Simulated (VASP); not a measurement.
# Dy (Im-3m) in VASP: single point with PBEsol

Aim: the single point of Dy with PBEsol.

Program: VASP 6.6.1. These are calculated values, not measurements. Logs are shortened: lines on timing, memory, paths and dates and some standing lists are left out, and cuts for length are marked.

## (1) The cell of the first run

The structure is cubic, space group Im-3m (No. 229). The conventional cell has a = 3.958 Å, b = 3.958 Å, c = 3.958 Å, α = 90.00°, β = 90.00°, γ = 90.00°. Within 4.5 Å of Dy (site symmetry m-3m) lie 14 Dy at 3.43 to 3.96 Å.

This isn't the form of Dy at room conditions, which is hcp.

## (2) Single point, PBEsol, collinear spin, ferromagnetic start

Input file INCAR:

```
ALGO = Normal ; EDIFF = 1E-6
ENCUT = 600 ; GGA = PS
GGA_COMPAT = False ; ISIF = 2
ISMEAR = -1 ; ISPIN = 2
LASPH = True ; LCHARG = False
LMAXMIX = 6 ; LORBIT = 11
LREAL = False ; LWAVE = False
MAGMOM = 3.5 ; NBANDS = 20
NELM = 200 ; PREC = Accurate
SIGMA = 0.1
```

Input file KPOINTS:

```
k-points
0
Gamma
  7 7 7
```

Input file POSCAR:

```
Dy
1.0
   -1.9792260499      1.9792260499      1.9792260499
    1.9792260499     -1.9792260499      1.9792260499
    1.9792260499      1.9792260499     -1.9792260499
Dy
1
Direct
    0.0000000000      0.0000000000      0.0000000000
```

Potentials or basis: VASP PAW PBE potentials, release 64 (Dy).

On the command line:

```
$ cat potpaw_PBE.64/Dy/POTCAR > POTCAR
$ mpirun -np 1 vasp_std > vasp.out
```

OUTCAR:

```text
EDIFF = 1E-6
   ENCUT = 600
   GGA = PS
   ISIF = 2
   ISMEAR = -1
   ISPIN = 2
   LASPH = True
   LORBIT = 11
   LREAL = False
   NELM = 200
   PREC = Accurate

 ion  position               nearest neighbor table
   1  0.000  0.000  0.000-

  LATTYP: Found a body centered cubic cell.
 ALAT       =     3.9584520998

  Lattice vectors:

 A1 = (  -1.9792260499,   1.9792260499,   1.9792260499)
 A2 = (   1.9792260499,  -1.9792260499,   1.9792260499)
 A3 = (   1.9792260499,   1.9792260499,  -1.9792260499)

Analysis of symmetry for initial positions (statically):
=====================================================================
 Subroutine PRICEL returns:
 Original cell was already a primitive cell.

 Routine SETGRP: Setting up the symmetry group for a
 body centered cubic supercell.

 Subroutine GETGRP returns: Found 48 space group operations
 (whereof 48 operations were pure point group operations)
 out of a pool of 48 trial point group operations.

The static configuration has the point symmetry O_h .

Analysis of symmetry for dynamics (positions and initial velocities):
=====================================================================
 Subroutine PRICEL returns:
 Original cell was already a primitive cell.

 Routine SETGRP: Setting up the symmetry group for a
 body centered cubic supercell.

 Subroutine GETGRP returns: Found 48 space group operations
 (whereof 48 operations were pure point group operations)
 out of a pool of 48 trial point group operations.

The dynamic configuration has the point symmetry O_h .

Analysis of structural, dynamic, and magnetic symmetry:
=====================================================================
 Subroutine PRICEL returns:
 Original cell was already a primitive cell.

 Routine SETGRP: Setting up the symmetry group for a
 body centered cubic supercell.

 Subroutine GETGRP returns: Found 48 space group operations
 (whereof 48 operations were pure point group operations)
 out of a pool of 48 trial point group operations.

The overall configuration has the point symmetry O_h .

 Subroutine INISYM returns: Found 48 space group operations
 (whereof 48 operations are pure point group operations),
 and found     1 'primitive' translations

----------------------------------------------------------------------------------------

                                     Primitive cell

  volume of cell :      31.0132

  direct lattice vectors                    reciprocal lattice vectors
    -1.979226050  1.979226050  1.979226050     0.000000000  0.252623999  0.252623999
     1.979226050 -1.979226050  1.979226050     0.252623999  0.000000000  0.252623999
     1.979226050  1.979226050 -1.979226050     0.252623999  0.252623999  0.000000000

  length of vectors
     3.428120078  3.428120078  3.428120078     0.357264286  0.357264286  0.357264286

  position of ions in fractional coordinates (direct lattice)
     0.000000000  0.000000000  0.000000000

  ion indices of the primitive-cell ions
   primitive index   ion index
                 1           1

----------------------------------------------------------------------------------------

 KPOINTS: k-points

Automatic generation of k-mesh.
 Grid dimensions read from file:
 generate k-points for:    7    7    7

 Generating k-lattice:

  Cartesian coordinates                     Fractional coordinates (reciprocal lattice)
     0.000000000  0.036089143  0.036089143     0.142857143  0.000000000  0.000000000
     0.036089143  0.000000000  0.036089143     0.000000000  0.142857143  0.000000000
     0.036089143  0.036089143  0.000000000     0.000000000  0.000000000  0.142857143

  Length of vectors
     0.051037755  0.051037755  0.051037755

  Shift w.r.t. Gamma in fractional coordinates (k-lattice)
     0.000000000  0.000000000  0.000000000

 Subroutine IBZKPT returns following result:
 ===========================================

 Found     20 irreducible k-points:

 Following reciprocal coordinates:
            Coordinates               Weight
  0.000000  0.000000  0.000000      1.000000
  0.142857  0.000000  0.000000     12.000000
  0.285714  0.000000  0.000000     12.000000
  0.428571  0.000000  0.000000     12.000000
  0.142857  0.142857  0.000000     24.000000
  0.285714  0.142857  0.000000     48.000000
[... 12 lines left out ...]
 -0.428571 -0.428571  0.285714      8.000000
 -0.428571  0.428571  0.428571      6.000000
   k-points           NKPTS =     20   k-points in BZ     NKDIM =     20   number of bands    NBANDS=     20
   number of dos      NEDOS =    301   number of ions     NIONS =      1
   total plane-waves  NPLWV =  21952
   dimension x,y,z NGX =    28 NGY =   28 NGZ =   28
   dimension x,y,z NGXF=    56 NGYF=   56 NGZF=   56
   ions per type =               1
   NGX,Y,Z   is equivalent  to a cutoff of  13.58, 13.58, 13.58 a.u.
   NGXF,Y,Z  is equivalent  to a cutoff of  27.16, 27.16, 27.16 a.u.
 SYSTEM =  unknown system
   PREC   = accura    normal or accurate (medium, high low for compatibility)
   ISTART =      0    job   : 0-new  1-cont  2-samecut
   ICHARG =      2    charge: 1-file 2-atom 10-const
   ISPIN  =      2    spin polarized calculation?
   LNONCOLLINEAR =      F non collinear calculations
   LSORBIT =      F    spin-orbit coupling
   LASPH  =      T    aspherical Exc in radial PAW
   ENCUT  =  600.0 eV  44.10 Ry    6.64 a.u.   6.85  6.85  6.85*2*pi/ulx,y,z
   NELM   =    200;   NELMIN=  2; NELMDL= -5     # of ELM steps
   EDIFF  = 0.1E-05   stopping-criterion for ELM
   LREAL  =      F    real-space projection
   EDIFFG = 0.1E-04   stopping-criterion for IOM
   NSW    =      0    number of steps for IOM
   IBRION =     -1    ionic relax: 0-MD 1-quasi-New 2-CG
   NFREE  =      0    steps in history (QN), initial steepest desc. (CG)
   ISIF   =      2    stress and relaxation
   ISYM   =      2    0-nonsym 1-usesym 2-fastsym
   POTIM  = 0.5000    time-step for ionic-motion
   TEBEG  =    0.0;   TEEND  =   0.0 temperature during run
   PSTRESS=    0.0 pullay stress
   NELECT =      20.0000    total number of electrons
   NUPDOWN=      -1.0000    fix difference up-down
   EMIN   =  10.00;   EMAX   =-10.00  energy-range for DOS
   EFERMI =   0.00;   METHOD = LEGACY
   ISMEAR =    -1;   SIGMA  =   0.10  broadening in eV -4-tet -1-fermi 0-gaus
   EFERMI_NEDOS =   21; number of points for ismear=-14 and -15
   IALGO  =     38    algorithm
   IMIX   =      4    mixing-type and parameters
     AMIX     =   0.40;   BMIX     =  1.00
     AMIX_MAG =   1.60;   BMIX_MAG =  1.00
  volume/ion in A,a.u.               =      31.01       209.29
  Fermi-wavevector in a.u.,A,eV,Ry     =   1.414391  2.672811 27.218474  2.000501
  Thomas-Fermi vector in A             =   2.535938
   LORBIT       =     11    0 simple, 1 ext, 2 COOP (PROOUT), +10 PAW based schemes
   GGA     = PS    functional components
   LHFCALC =     F    Hartree Fock is set to
   AEXX    =    0.0000 exact exchange contribution
   IVDW    =     0    specifies the selected vdW correction
   LEPSILON=     F    determine dielectric tensor
   LRPA    =     F    only Hartree local field effects (RPA)
 spin polarized calculation
  energy-cutoff  :      600.00
  volume of cell :       31.01
 maximum number of plane-waves:      1055
   NGX = 13   NGY = 13   NGZ = 13

 number of electron      20.0000010 magnetization       4.6564009

 Free energy of the ion-electron system (eV)
  ---------------------------------------------------
  ext. energy  EPLUGINS =         0.00000000
  ---------------------------------------------------
  free energy    TOTEN  =        -8.17639342 eV

  energy without entropy =       -8.01646023  energy(sigma->0) =       -8.09642682

 E-fermi :   2.8213     XC(G=0): -10.3685

 val. band max:        2.7807782125   @ k =  -0.4286  -0.4286   0.2857
 cond. band min:       2.8219633709   @ k =  -0.2857   0.2857   0.2857
 fundamental gap:      0.0411851585
 Fermi energy:         2.8213395807

 spin component 1

 k-point     1 :       0.0000    0.0000    0.0000
  band No.  band energies     occupation
      1     -44.3048      1.00000
      2     -19.7707      1.00000
      3     -19.7707      1.00000
      4     -19.7707      1.00000
      5      -2.3903      1.00000
      6      -0.6867      1.00000
[... 12 lines left out ...]
     19      13.9672      0.00000
     20      13.9672      0.00000

 k-point     2 :       0.1429    0.0000    0.0000
  band No.  band energies     occupation
      1     -44.2923      1.00000
      2     -19.9196      1.00000
      3     -19.8166      1.00000
      4     -19.7716      1.00000
      5      -1.7960      1.00000
      6      -0.7051      1.00000
[... 406 lines left out ...]
 k-point    20 :      -0.4286    0.4286    0.4286
  band No.  band energies     occupation
      1     -44.1937      1.00000
      2     -20.2858      1.00000
      3     -20.2586      1.00000
      4     -20.2586      1.00000
      5      -0.7803      1.00000
      6      -0.7691      1.00000
[... 12 lines left out ...]
     19      11.3154      0.00000
     20      14.6787      0.00000
 Fermi energy:         2.8213395807

 spin component 2

 k-point     1 :       0.0000    0.0000    0.0000
  band No.  band energies     occupation
      1     -42.2736      1.00000
      2     -18.2747      1.00000
      3     -18.2747      1.00000
      4     -18.2747      1.00000
      5      -2.1519      1.00000
      6       2.5028      0.96027
[... 12 lines left out ...]
     19      14.1598      0.00000
     20      14.1598      0.00000

 k-point     2 :       0.1429    0.0000    0.0000
  band No.  band energies     occupation
      1     -42.2589      1.00000
      2     -18.4489      1.00000
      3     -18.3270      1.00000
      4     -18.2760      1.00000
      5      -1.5358      1.00000
      6       2.4902      0.96482
[... 406 lines left out ...]
 k-point    20 :      -0.4286    0.4286    0.4286
  band No.  band energies     occupation
      1     -42.1433      1.00000
      2     -18.8646      1.00000
      3     -18.8320      1.00000
      4     -18.8320      1.00000
      5       1.5751      1.00000
      6       1.6417      0.99999
[... 12 lines left out ...]
     19      11.9231      0.00000
     20      15.3180      0.00000

------------------------ aborting loop because EDIFF is reached ----------------------------------------

  FORCE on cell =-STRESS in cart. coord.  units (eV):
  Direction    XX          YY          ZZ          XY          YZ          ZX
  --------------------------------------------------------------------------------------
  -------------------------------------------------------------------------------------
  Total       -0.0503264     -0.0503264     -0.0503264      0.0000000      0.0000000     -0.0000000
  in kB       -2.5999209     -2.5999209     -2.5999209      0.0000000      0.0000000     -0.0000000
  external PRESSURE =      -2.5999209 kB  Pullay stress =       0.0000000 kB

 VOLUME and BASIS-vectors are now :
 -----------------------------------------------------------------------------
  energy-cutoff  :      600.00
  volume of cell :       31.01
      direct lattice vectors                 reciprocal lattice vectors
    -1.979226050  1.979226050  1.979226050     0.000000000  0.252623999  0.252623999
     1.979226050 -1.979226050  1.979226050     0.252623999  0.000000000  0.252623999
     1.979226050  1.979226050 -1.979226050     0.252623999  0.252623999  0.000000000

 POSITION                                       TOTAL-FORCE (eV/Angst)
 -----------------------------------------------------------------------------------
      0.00000      0.00000      0.00000        -0.000000      0.000000     -0.000000
 -----------------------------------------------------------------------------------
    total drift:                                0.000000     -0.000000     -0.000000

  FREE ENERGIE OF THE ION-ELECTRON SYSTEM (eV)
  ---------------------------------------------------
  free  energy   TOTEN  =        -8.1763934178 eV

  energy  without entropy=       -8.0164602276  energy(sigma->0) =       -8.09642682

 total charge

# of ion       s       p       d       f       tot
--------------------------------------------------
    1        2.167   5.792   0.520   9.287  17.766

 magnetization (x)

# of ion       s       p       d       f       tot
--------------------------------------------------
    1        0.008  -0.049   0.046   4.553   4.557
```

Wall time 62 s (1 thread of Intel Xeon 8481C, shared host); peak memory 0.2 GiB.

What came out:

| Quantity | Value |
| --- | --- |
| Free energy | -8.1764 eV |
| Pressure | -0.3 GPa |
| Net moment | 4.66 μB per cell |
| Site moments | Dy +4.56 μB |
| Valence electrons inside the program's atomic spheres | Dy 17.77 |

Caveat: the magnetic or orbital state may not be the lowest; the PAW data sets were made with another functional, which shifts forces and pressure a little; spin-orbit coupling is left out, which moves the levels of the heavy elements; semilocal functionals describe open f shells poorly, which spoils levels, moments and volumes.
